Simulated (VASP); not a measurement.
# Al in VASP: single point with PBEsol+D3(BJ)

Aim: the single point of Al with PBEsol+D3(BJ).

Program: VASP 6.6.1. These are calculated values, not measurements. Logs are shortened: lines on timing, memory, paths and dates and some standing lists are left out, and cuts for length are marked.

### Step 1. The cell of the first run

The cell holds a slab with vacuum, 12 atoms: a = 5.603 Å, b = 5.603 Å, c = 24.595 Å, α = 90.00°, β = 90.00°, γ = 120.00°.

### Step 2. Single point, PBEsol+D3(BJ)

File INCAR:

```
ALGO = Normal ; DIPOL = 0.5 0.5 0.380
EDIFF = 1E-6 ; ENCUT = 400
GGA = PS ; GGA_COMPAT = False
IDIPOL = 3 ; ISIF = 2
ISMEAR = 1 ; IVDW = 12
LASPH = True ; LCHARG = True
LDIPOL = True ; LELF = True
LREAL = False ; LVACPOTAV = True
LVHAR = True ; LWAVE = False
NBANDS = 30 ; NELM = 120
NELMDL = -8 ; PREC = Accurate
SIGMA = 0.1
```

File KPOINTS:

```
k-points
0
Gamma
  9 9 1
```

File POSCAR:

```
Al
1.0
    5.6028755909      0.0000000285      0.0000000000
   -2.8014378201      4.8522325817      0.0000000000
    0.0000000000      0.0000000000     24.5947325440
Al
12
Direct
    0.0000000000      0.0000000000      0.2846137882
    0.0000000000      0.5000000000      0.2846137882
    0.5000000000      1.0000000000      0.2846137882
    0.5000000000      0.5000000000      0.2846137882
    0.3332154731      0.1650845157      0.3795650715
    0.3318690426      0.6667845269      0.3795650715
    0.8333333333      0.1666666667      0.3798824313
    0.8349154843      0.6681309574      0.3795650715
    0.6677477044      0.3339136151      0.4731493226
    0.6660863849      0.8338340893      0.4731493226
    0.1661659107      0.3322522956      0.4731493226
    0.1666666667      0.8333333333      0.4787006841
```

Potentials or basis: VASP PAW PBE potentials, release 64 (Al).

Run with:

```
$ cat potpaw_PBE.64/Al/POTCAR > POTCAR
$ mpirun -np 1 vasp_std > vasp.out
```

OUTCAR:

```text
EDIFF = 1E-6
   ENCUT = 400
   GGA = PS
   ISIF = 2
   ISMEAR = 1
   IVDW = 12
   LASPH = True
   LREAL = False
   NELM = 120
   NELMDL = -8
   PREC = Accurate
 IVDW          = 12

 ion  position               nearest neighbor table
   1  0.000  0.000  0.285-   2 2.80   2 2.80   3 2.80   3 2.80   4 2.80   4 2.80   8 2.84   5 2.84
                             7 2.85
   2  0.000  0.500  0.285-   1 2.80   1 2.80   4 2.80   4 2.80   3 2.80   3 2.80   6 2.84   8 2.84
                             7 2.85
   3  0.500  0.000  0.285-   4 2.80   4 2.80   1 2.80   1 2.80   2 2.80   2 2.80   5 2.84   6 2.84
                             7 2.85
   4  0.500  0.500  0.285-   3 2.80   3 2.80   2 2.80   2 2.80   1 2.80   1 2.80   6 2.85   5 2.85
                             8 2.85
   5  0.333  0.165  0.380-   6 2.79   8 2.79   7 2.80   7 2.81   6 2.81   8 2.81  11 2.82   9 2.82
                             3 2.84   1 2.84   4 2.85  12 2.92
   6  0.332  0.667  0.380-   5 2.79   8 2.79   7 2.80   7 2.81   5 2.81   8 2.81  10 2.82  11 2.82
                             2 2.84   3 2.84   4 2.85  12 2.92
   7  0.833  0.167  0.380-   5 2.80   6 2.80   8 2.80   8 2.81   6 2.81   5 2.81   9 2.81  10 2.81
                            11 2.81   2 2.85   3 2.85   1 2.85
   8  0.835  0.668  0.380-   6 2.79   5 2.79   7 2.80   7 2.81   6 2.81   5 2.81   9 2.82  10 2.82
                             1 2.84   2 2.84   4 2.85  12 2.92
   9  0.668  0.334  0.473-  10 2.80  11 2.80  12 2.80   7 2.81  10 2.81  11 2.81  12 2.81   8 2.82
                             5 2.82
  10  0.666  0.834  0.473-   9 2.80  11 2.80  12 2.80   7 2.81   9 2.81  11 2.81  12 2.81   6 2.82
                             8 2.82
  11  0.166  0.332  0.473-   9 2.80  10 2.80  12 2.80   7 2.81   9 2.81  10 2.81  12 2.81   5 2.82
                             6 2.82
  12  0.167  0.833  0.479-  10 2.80   9 2.80  11 2.80  11 2.81   9 2.81  10 2.81   6 2.92   5 2.92
                             8 2.92

  LATTYP: Found a hexagonal cell.
 ALAT       =     5.6028755909
 C/A-ratio  =     4.3896624412

  Lattice vectors:

 A1 = (   5.6028755909,   0.0000000285,   0.0000000000)
 A2 = (  -2.8014378201,   4.8522325817,   0.0000000000)
 A3 = (   0.0000000000,   0.0000000000,  24.5947325440)

Analysis of symmetry for initial positions (statically):
=====================================================================
 Subroutine PRICEL returns:
 Original cell was already a primitive cell.

 Routine SETGRP: Setting up the symmetry group for a
 hexagonal supercell.

 Subroutine GETGRP returns: Found  3 space group operations
 (whereof  1 operations were pure point group operations)
 out of a pool of 24 trial point group operations.

The static configuration has the point symmetry C_1 .
 The point group associated with its full space group is C_3 .

[... 145 lines left out ...]
  Fermi-wavevector in a.u.,A,eV,Ry     =   0.618174  1.168180  5.199319  0.382139
  Thomas-Fermi vector in A             =   1.676522
   LORBIT       =      0    0 simple, 1 ext, 2 COOP (PROOUT), +10 PAW based schemes
   GGA     = PS    functional components
   LHFCALC =     F    Hartree Fock is set to
   AEXX    =    0.0000 exact exchange contribution
   IVDW    =    12    specifies the selected vdW correction
   LEPSILON=     F    determine dielectric tensor
   LRPA    =     F    only Hartree local field effects (RPA)
 non-spin polarized calculation
 Methfessel and Paxton  Order N= 1 SIGMA  =   0.10
  energy-cutoff  :      400.00
  volume of cell :      668.64
 maximum number of plane-waves:     12192
 NGX is ok and might be reduce to    40

 dipolmoment           0.000000      0.000000      0.000178 electrons x Angstroem

 number of electron      36.0000000 magnetization

 dipolmoment           0.000000      0.000000     -0.000140 electrons x Angstroem

 Free energy of the ion-electron system (eV)
  ---------------------------------------------------
  ext. energy  EPLUGINS =         0.00000000
  ---------------------------------------------------
  free energy    TOTEN  =       -45.88575162 eV

  energy without entropy =      -45.89418944  energy(sigma->0) =      -45.88856423

 E-fermi :  -0.2281     XC(G=0):  -3.6870

 val. band max:       -0.3165611153   @ k =   0.3333   0.0000   0.0000
 cond. band min:      -0.1857116560   @ k =   0.2222   0.1111   0.0000
 fundamental gap:      0.1308494593
 Fermi energy:        -0.2280550065

 k-point     1 :       0.0000    0.0000    0.0000
  band No.  band energies     occupation
      1     -11.1464      2.00000
      2      -9.4583      2.00000
      3      -6.8372      2.00000
      4      -5.1046      2.00000
      5      -5.1046      2.00000
      6      -5.0522      2.00000
[... 484 lines left out ...]
     29       3.2294      0.00000
     30       3.2399      0.00000

------------------------ aborting loop because EDIFF is reached ----------------------------------------

 Edisp (eV)   -2.48686

 E8    (eV) :    -1.7258

  FORCE on cell =-STRESS in cart. coord.  units (eV):
  Direction    XX          YY          ZZ          XY          YZ          ZX
  --------------------------------------------------------------------------------------
  -------------------------------------------------------------------------------------
  Total      -3.68712    -3.68712    -1.35945     0.00000     0.00000     0.00000
  in kB      -8.83493    -8.83493    -3.25746     0.00000     0.00000     0.00000
  external pressure =       -6.98 kB  Pullay stress =        0.00 kB

 VOLUME and BASIS-vectors are now :
 -----------------------------------------------------------------------------
  energy-cutoff  :      400.00
  volume of cell :      668.64
      direct lattice vectors                 reciprocal lattice vectors
     5.602875591  0.000000029  0.000000000     0.178479779  0.103045350  0.000000000
    -2.801437820  4.852232582  0.000000000    -0.000000001  0.206090697  0.000000000
     0.000000000  0.000000000 24.594732544     0.000000000  0.000000000  0.040659113

 POSITION                                       TOTAL-FORCE (eV/Angst)
 -----------------------------------------------------------------------------------
      0.00000      0.00000      7.00000        -0.005497      0.005558      0.078267
     -1.40072      2.42612      7.00000        -0.002065     -0.007540      0.078267
      2.80144      0.00000      7.00000         0.007562      0.001982      0.078267
      1.40072      2.42612      7.00000         0.000000     -0.000000      0.086838
      1.40449      0.80103      9.33530        -0.009233     -0.005568      0.012542
     -0.00853      3.23539      9.33530        -0.000206      0.010781      0.012542
      4.20216      0.80871      9.34311         0.000000     -0.000000     -0.136002
      2.80620      3.24193      9.33530         0.009439     -0.005212      0.012542
      2.80587      1.62023     11.63698        -0.039729      0.008766      0.041942
      1.39606      4.04596     11.63698         0.012273     -0.038789      0.041942
      0.00022      1.61217     11.63698         0.027456      0.030024      0.041942
     -1.40072      4.04353     11.77352         0.000000     -0.000000     -0.349086
 -----------------------------------------------------------------------------------
    total drift:                                0.000000      0.000000     -0.000096

  FREE ENERGIE OF THE ION-ELECTRON SYSTEM (eV)
  ---------------------------------------------------
  free  energy   TOTEN  =       -48.3726094568 eV

  energy  without entropy=      -48.3810472698  energy(sigma->0) =      -48.37542206

 vacuum level on the upper side and lower side of the slab         3.530         3.531
```

stdout:

```text
POSCAR found type information on POSCAR Al
 POSCAR found :  1 types and      12 ions
 scaLAPACK will be used
 -----------------------------------------------------------------------------
|                                                                             |
[... 23 lines left out ...]
|     field-free region was found. Please increase the size of  your cell     |
|     in the dimension of the dipole correction to obtain accurate            |
|     workfunction values.                                                    |
|                                                                             |
 -----------------------------------------------------------------------------
```

It took 7.7 min on 1 thread of Intel Xeon 8481C, shared host; peak memory 0.61 GiB.

What came out:

```
Free energy                : -48.3726 eV
Largest force              : 0.349 eV/Å
Band gap on the k mesh     : zero (bands 18 and 19 overlap by 1.27 eV)
Dispersion energy per atom : -0.207 eV
```

Forces on the atoms (eV/Å):
```
Al  -0.005  0.006  0.078
Al  -0.002 -0.008  0.078
Al   0.008  0.002  0.078
Al   0.000  0.000  0.087
Al  -0.009 -0.006  0.013
Al   0.000  0.011  0.013
Al   0.000  0.000 -0.136
Al   0.009 -0.005  0.013
Al  -0.040  0.009  0.042
Al   0.012 -0.039  0.042
Al   0.027  0.030  0.042
Al   0.000  0.000 -0.349
```

Caveat: the PAW data sets were made with another functional, which shifts forces and pressure a little.

The gap in the log of VASP goes by the Fermi energy; the results here count the filled bands.